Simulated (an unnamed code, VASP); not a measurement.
**One calculation of CuF3, two programs**

```
CELL_PARAMETERS angstrom
3.78977 0.01895 3.78977
0.01895 3.78977 3.78977
0.00000 0.00000 7.57955
ATOMIC_POSITIONS crystal
Cu 0.00000 0.00000 0.00000
Cu 0.00000 0.00000 0.50000
F 0.50000 0.00000 0.75000
F 0.00000 0.00000 0.25000
F 0.00000 0.50000 0.75000
F 0.50000 0.00000 0.25000
F 0.00000 0.00000 0.75000
F 0.00000 0.50000 0.25000
```

Change from the starting cell: strain e6 = +0.01, atoms carried along.

Alike in both runs: task single point; functional PBE; k mesh 10 × 10 × 5; occupations gaussian, width 0.05 eV; collinear spin.

|  | VASP | unnamed code |
| --- | --- | --- |
| version | VASP 6.6.1 | unnamed code |
| potentials or method | VASP PAW PBE potentials, release 64 (Cu, F) | scalar-relativistic, plane waves, PAW |
| plane-wave cutoff (eV) | 520 | 420 |
| valence electrons in the cell | 64 | 80 |

The unnamed code gave:

| Quantity | Value |
| --- | --- |
| gap on the k mesh at the Fermi level (eV) | 0.33 |
| least direct gap on the mesh (eV) | 0.55 |
| pressure (GPa) | 0.0 |
| net moment per atom (μB) | 0.00 |
| size of the moment on the site where the two differ most (μB) | 0.71 |

Task: Estimate VASP's values.

Result: gap on the k mesh at the Fermi level (eV): 0.26; least direct gap on the mesh (eV): 0.44; pressure (GPa): 0.3; net moment per atom (μB): 0.00; size of the moment on the site where the two differ most (μB): 0.64.

Site moments also hang on the region over which each program counts them. The functional is the same, so the differences come from potentials, cutoffs and numerics. VASP's potentials hold 64 valence electrons a cell and the unnamed code's 80, so a difference there can come from the potentials and not from the codes.

Run times:

|  | VASP | unnamed code |
| --- | --- | --- |
| wall time | not given | 23 s |
| run on | 4 cores (one MPI rank each) | 2 threads |
| processor | Intel Xeon 6975P-C (Granite Rapids) | Arm Neoverse V2 |
| launch command | `mpirun -np 4 vasp_std > vasp.out` | `dft run input.yaml --threads 2 --pin off --max-ram 2662MiB --backend cpu --events-out ev --progress --plain --runs-dir out` |

Each time is that of a single run on a host shared with other jobs, which can slow it. A run may also have computed things that aren't shown. The unnamed code was a development build. These times show the scale of the cost.
